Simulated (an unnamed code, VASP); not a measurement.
Pb in VASP and in the unnamed code

```
Pb
1.0
     3.48000   -0.01740   -0.01740
    -1.75507    3.02247   -0.00637
    -0.02795   -0.02795    5.59000
Pb
2
Cartesian
  -0.0170 2.0022 1.3875
  1.7140 0.9749 4.1788
```

Change from the starting cell: equal xy, yz and zx shear strains of -1 %, crystal datasets.

Alike in both runs: task electric field gradients; functional PBEsol; k mesh 14 × 14 × 8; occupations fermi-dirac, width 0.08 eV; no spin polarisation.

|  | VASP | unnamed code |
| --- | --- | --- |
| version | VASP 6.6.1 | unnamed code |
| potentials or method | VASP PAW PBE potentials, release 64 (Pb_d), cutoff 400 eV | all-electron PAW with datasets made for the crystal, scalar-relativistic |

The unnamed code gave:

| Item | Value |
| --- | --- |
| pressure (GPa) | 1.0 |
| traceless stress, the component that is largest in VASP (GPa) | 1.23 |
| size of Vzz on the site where it differs most (V/Å²) | 52.5 |

Q: Estimate VASP's values.

A: Pressure (GPa): 0.9; traceless stress, the component that is largest in VASP (GPa): 1.22; size of Vzz on the site where it differs most (V/Å²): 50.1.

VASP's potentials were made for PBE, not for PBEsol. The unnamed code ran all-electron here, and VASP with PAW potentials.

Spin-orbit coupling is off throughout.

How long it took:

|  | VASP | unnamed code |
| --- | --- | --- |
| wall time | not given | 90 s |
| run on | 1 core | 1 thread |
| processor | Intel Xeon 8259CL | Intel Xeon Platinum 8488C (Sapphire Rapids) |
| launch command | `mpirun -np 1 vasp_std > vasp.out` | `dft run input.yaml --threads 1 --pin off --max-ram 3072MiB --backend cpu --events-out ev --progress --plain --runs-dir out` |

Each run was timed once on a host shared with other jobs, which can slow it. A time includes anything else that the run computed. The unnamed code was a development build.
